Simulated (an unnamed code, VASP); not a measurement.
ReSe in VASP and in the unnamed code

```
Re Se
1.0
     3.95286    0.00000    0.00000
    -1.97643    3.42328    0.00000
     0.00000    0.00000    5.05946
Re Se
2 2
Direct
  0.00000 0.00000 0.00000
  0.00000 0.00000 0.50000
  0.33333 0.66667 0.25000
  0.66667 0.33333 0.75000
```

Alike in both runs: functional PBEsol; k mesh 10 × 10 × 6; occupations gaussian, width 0.05 eV; collinear spin.

The unnamed code relaxed the structure, and its values are those at the end. VASP's run is a single point on that final structure, the one shown.

```csv
,VASP,unnamed code
version,VASP 6.6.1,unnamed code
potentials or method,"VASP PAW PBE potentials, release 64 (Re, Se)","scalar-relativistic, plane waves, PAW"
plane-wave cutoff (eV),600,420
valence electrons in the cell,26,62
```

|  | VASP | unnamed code | unnamed code less VASP |
| --- | --- | --- | --- |
| gap on the k mesh at the Fermi level (eV) | none | none | - |
| pressure (GPa) | 0.8 | 0.0 | -0.79 |
| net moment per atom (μB) | 0.00 | 0.00 | 0.000 |

VASP's potentials were made for PBE, not for PBEsol. A gap of «none» marks a metal or a gap that the smearing closes. With one functional, cell and mesh, what is left measures potentials, basis and numerics. VASP's potentials hold 26 valence electrons a cell and the unnamed code's 62, so a difference there can come from the potentials and not from the codes. The unnamed code's warnings: seeded moment not kept.

Neither program's run includes spin-orbit coupling.

Run times:

|  | VASP | unnamed code |
| --- | --- | --- |
| wall time | not given | 38 s |
| run on | 1 core | 4 threads |
| processor | virtual AMD Turin | Arm Neoverse V2 |
| launch command | `mpirun -np 1 vasp_std > vasp.out` | `dft run input.yaml --threads 4 --pin off --max-ram 4096MiB --backend cpu --events-out ev --progress --plain --runs-dir out` |

Each time is that of a single run on a host shared with other jobs, which can slow it. The unnamed code's time covers its whole relaxation, of 7 steps. The unnamed code was a development build. These times show the scale of the cost.
